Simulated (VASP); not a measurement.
Set up this calculation in VASP 6.6.1, as the native input.

* Task: single point
* Functional: PBE
* Potentials or basis: VASP PAW PBE potentials, release 64 (Ga_d, Sn_d, O)
* Cutoff: 520 eV
* k mesh: 6 × 4 × 4
* Occupations: gaussian, width 0.2 eV
* Spin: no spin polarisation
* Dipole correction: no
* Further INCAR settings: ALGO = Fast; EDIFF = 1e-06; NBANDS = 63

The structure of Ga2SnO2 lies in POSCAR:

```
Ga2SnO2
1.0
    1.5902009744     -2.7543088819      0.0000000000
   -4.7706029231     -2.7543088819      0.0000000000
    0.0000000000      0.0000000000     -9.4015657902
Ga Sn O
4 2 4
Direct
    0.5000000000      0.8333333333      0.7253734639
    0.0000000000      0.3333333333      0.7253734639
    0.0000000000      0.6666666667      0.2746265361
    0.5000000000      0.1666666667      0.2746265361
    0.0000000000      1.0000000000      1.0000000000
    0.5000000000      0.5000000000      1.0000000000
    0.0000000000      0.6666666667      0.6534712428
    0.5000000000      0.1666666667      0.6534712428
    0.5000000000      0.8333333333      0.3465287572
    0.0000000000      0.3333333333      0.3465287572
```

The input as run:

INCAR

```
SYSTEM = Ga2SnO2
  PREC = Accurate
  ENCUT = 520
  EDIFF = 1E-6
  ISMEAR = 0
  SIGMA = 0.2
  LREAL = .False.
  LASPH = .True.
  NELM = 100
  ALGO = Fast
  ISIF = 2
  LWAVE = .False.
  LCHARG = .False.
  GGA = PE
  NBANDS = 63
```

KPOINTS

```
regular mesh
0
Gamma
  6 4 4
  0 0 0
```

Potentials or basis: VASP PAW PBE potentials, release 64 (Ga_d, Sn_d, O).

The run is started by

```console
$ cat potpaw_PBE.64/Ga_d/POTCAR potpaw_PBE.64/Sn_d/POTCAR potpaw_PBE.64/O/POTCAR > POTCAR
$ mpirun -np 1 vasp_std > vasp.out
```

Results of the run:

```yaml
Pressure: 0.3 GPa
Largest_force: 0.024 eV/Å
Band_gap_on_the_k_mesh: zero (bands 52 and 53 overlap by 0.96 eV)
```

Caveat: spin-orbit coupling is left out, which moves the levels of the heavy elements.

Run time: 17 min on 1 thread of AMD EPYC 9755 128-Core Processor, on a shared host, peak memory 0.43 GiB.
